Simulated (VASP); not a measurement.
Write the native input for VASP 6.6.1 that does the following.

| Quantity | Value |
| --- | --- |
| Task | single point |
| Functional | PBEsol |
| Potentials or basis | VASP PAW PBE potentials, release 64 (Zr_sv) |
| Cutoff | 500 eV |
| k mesh | 8 × 8 × 8 |
| Occupations | gaussian, width 0.1 eV |
| Spin | no spin polarisation |
| Dipole correction | no |
| Further INCAR settings | ALGO = Normal; EDIFF = 1e-06; NBANDS = 12 |

The structure of Zr lies in POSCAR:

```
Zr
1.0
   -1.8100000000      1.8100000000      1.8100000000
    1.8100000000     -1.8100000000      1.8100000000
    1.8100000000      1.8100000000     -1.8100000000
Zr
1
Direct
    0.0000000000      0.0000000000      0.0000000000
```

The input as run:

INCAR

```
SYSTEM = Zr
ALGO = Normal ; EDIFF = 1E-6
ENCUT = 500 ; GGA = PS
GGA_COMPAT = .FALSE. ; ISIF = 2
ISMEAR = 0 ; LASPH = .TRUE.
LCHARG = .FALSE. ; LREAL = .FALSE.
LWAVE = .FALSE. ; NBANDS = 12
NELM = 120 ; PREC = Accurate
SIGMA = 0.1
```

KPOINTS

```
k-points
0
G
  8 8 8
  0 0 0
```

Potentials or basis: VASP PAW PBE potentials, release 64 (Zr_sv).

Command:

```console
$ cat potpaw_PBE.64/Zr_sv/POTCAR > POTCAR
$ mpirun -np 1 vasp_std > vasp.out
```

It gave:

The pressure is -6.3 GPa and the band gap on the k mesh is zero (band 6 reaches 9.48 eV, above the bottom of band 7 at 7.85 eV).

Caveat: the PAW data sets were made with another functional, which shifts forces and pressure a little.

Run time: 5.6 s on 1 thread of Intel(R) Xeon(R) Platinum 8488C (Sapphire Rapids), on a shared host, peak memory 0.13 GiB.
